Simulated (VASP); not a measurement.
LiBr, 2 atoms in the cell. Symmetry: Fm-3m, No. 225, cubic system. The conventional cell has a = 5.489 Å, b = 5.489 Å, c = 5.489 Å, α = 90.00°, β = 90.00°, γ = 90.00°. Within 3.6 Å of Li (site symmetry m-3m) lie 6 Br at 2.74 Å. Br (site symmetry m-3m) has 6 Li at 2.74 Å within 3.6 Å. 

* Program: VASP 6.6.1
* Task: single point
* Functional: PBEsol
* Potentials or basis: VASP PAW PBE potentials, release 64 (Li_sv, Br)
* Cutoff: 750 eV
* k mesh: 8 × 8 × 8
* Occupations: gaussian, width 0.05 eV
* Spin: no spin polarisation
* Dipole correction: no
* Further INCAR settings: ALGO = Normal; EDIFF = 1e-06; NBANDS = 12

Potentials or basis: VASP PAW PBE potentials, release 64 (Li_sv, Br).

Run with:

```bash
$ cat potpaw_PBE.64/Li_sv/POTCAR potpaw_PBE.64/Br/POTCAR > POTCAR
$ mpirun -np 1 vasp_std > vasp.out
```

Hardware: 1 thread of AMD EPYC 7R13 Processor (Zen 3) (shared host).

Problem. How long does it take, and how much memory?

Solution. It took 26 s on 1 thread of AMD EPYC 7R13 Processor (Zen 3), on a shared host, peak memory 0.18 GiB. Counts: scf iterations 11, k points 29.
